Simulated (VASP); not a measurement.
Ge:

```
Ge
1.0
     0.00000    2.83743    2.83743
     2.83743    0.00000    2.83743
     2.83743    2.83743    0.00000
Ge
2
Direct
  0.00000 0.00000 0.00000
  0.25000 0.25000 0.25000
```

| Quantity | Value |
| --- | --- |
| Program | VASP 6.6.1 |
| Task | relaxation of cell and atoms |
| Functional | PBE |
| Potentials or basis | VASP PAW PBE potentials, release 64 (Ge_d) |
| Cutoff | 500 eV |
| k mesh | 12 × 12 × 12 |
| Occupations | gaussian, width 0.1 eV |
| Spin | no spin polarisation |

At the start: pressure 2.8 GPa; volume 22.84 Å³/atom.

Where does the relaxation end?

Over 3 steps the energy falls by 8.5 meV/atom and the volume is 23.84 Å³/atom (+4.4 %); space group Fd-3m (No. 227, to 0.1 Å) before and after.

Step by step:
```tsv
step	energy change (eV)	largest force (eV/Å)	pressure (GPa)	volume (Å³)
1	0.0000	0.0000	2.82	45.69
2	-0.0151	0.0000	-0.89	48.40
3	-0.0171	0.0000	-0.01	47.69
```

Final structure:
```
CELL_PARAMETERS angstrom
0.00000 2.87820 2.87820
2.87820 0.00000 2.87820
2.87820 2.87820 0.00000
ATOMIC_POSITIONS crystal
Ge 0.00000 0.00000 0.00000
Ge 0.25000 0.25000 0.25000
```

The PBE cell relaxation behind this (2 atoms in its input) took 6.4 min on one MPI rank of Intel Xeon 8481C. The command was `mpirun -np 1 vasp_std > vasp.out`. The host was shared, so the time is rough.
